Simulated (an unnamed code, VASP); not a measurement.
# One calculation of SiHC, two programs

The input INCAR:

```
SYSTEM = SiHC
ALGO     = Normal         ! electronic algorithm
EDIFF    = 1E-7           ! SCF threshold, eV
EDIFFG   = -0.04          ! ionic threshold
ENCUT    = 600            ! plane-wave cutoff, eV
GGA      = PE             ! functional
IBRION   = 2              ! ionic algorithm
ISIF     = 3              ! what is computed and relaxed
ISMEAR   = 0              ! smearing method
LASPH    = .TRUE.         ! aspherical terms in the spheres
LCHARG   = .FALSE.        ! write CHGCAR
LREAL    = .FALSE.        ! projectors in reciprocal space
LWAVE    = .FALSE.        ! write WAVECAR
NELM     = 80             ! most SCF steps
NSW      = 90             ! ionic steps
PREC     = Accurate       ! precision mode
SIGMA    = 0.1            ! smearing width, eV
```

File KPOINTS:

```
k-points
0
G
  6 6 6
  0 0 0
```

The input POSCAR:

```
SiHC
1.0
    4.2684053400      0.0000000000      0.0000000000
   -2.1342026700      3.6965474600      0.0000000000
    0.0000000000      0.0000000000      2.8019655900
Si H C
1 1 1
Direct
    0.3333333300      0.6666666700      0.5000000000
    0.6666666700      0.3333333300      0.0000000000
    0.6666666700      0.3333333300      0.5000000000
```

Input for the unnamed code:

```yaml
crystal:
  lattice:
    - [4.26840534, 0.0, 0.0]
    - [-2.13420267, 3.69654746, 0.0]
    - [0.0, 0.0, 2.80196559]
  atoms:
    - { symbol: Si, position: [0.33333333, 0.66666667, 0.5] }
    - { symbol: H, position: [0.66666667, 0.33333333, 0.0] }
    - { symbol: C, position: [0.66666667, 0.33333333, 0.5] }
basis:
  ecutwfc: 420
kpoints:
  mp_grid: { grid: [6, 6, 6] }
hamiltonian:
  xc: pbe
scf:
  occupations: { method: gaussian, width: 0.1 }
  lower_state_search: "off"
output:
  forces: true
  stress: true
  eigenvalues: true
relax:
  adjacent_minimum: "off"
  f_tol: 0.04
  max_steps: 70
  cell: { stress_tol: 0.4 }
```

Alike in both runs: task relaxation of cell and atoms; functional PBE; k mesh 6 × 6 × 6; occupations gaussian, width 0.1 eV; no spin polarisation.

|  | VASP | unnamed code |
| --- | --- | --- |
| version | VASP 6.6.1 | unnamed code |
| potentials or method | VASP PAW PBE potentials, release 64 (Si, H, C) | scalar-relativistic, plane waves, PAW |
| plane-wave cutoff (eV) | 600 | 420 |
| valence electrons in the cell | 9 | 9 |

|  | VASP | unnamed code | unnamed code less VASP |
| --- | --- | --- | --- |
| gap on the k mesh at the Fermi level, each at its own relaxed structure (eV) | none | none | - |
| relaxed volume (Å³/atom) | 8.78 | 8.78 | +0.003 |
| relaxed length of the cell vector where the two differ most in proportion (Å) | 2.860 | 2.862 | +0.0019 |

A gap of «none» marks a metal or a gap that the smearing closes.

The k mesh is coarse, so the values compare programs but aren't converged. Noted on VASP's run: the volume moved by over 15 %.

How long it took:

|  | unnamed code | VASP |
| --- | --- | --- |
| wall time | 30 s | not given |
| run on | 1 thread | 1 core |
| processor | Intel Xeon at 2.7 GHz | AMD EPYC 9R45 (Zen 5) |
| launch command | `dft run input.yaml --threads 1 --pin off --max-ram 2560MiB --backend cpu --events-out ev --progress --plain --runs-dir out` | `mpirun -np 1 vasp_std > vasp.out` |

Each run was timed once on a host shared with other jobs, which can slow it. The unnamed code's time covers its whole relaxation, of 15 steps. The unnamed code was a development build. These times show the scale of the cost.
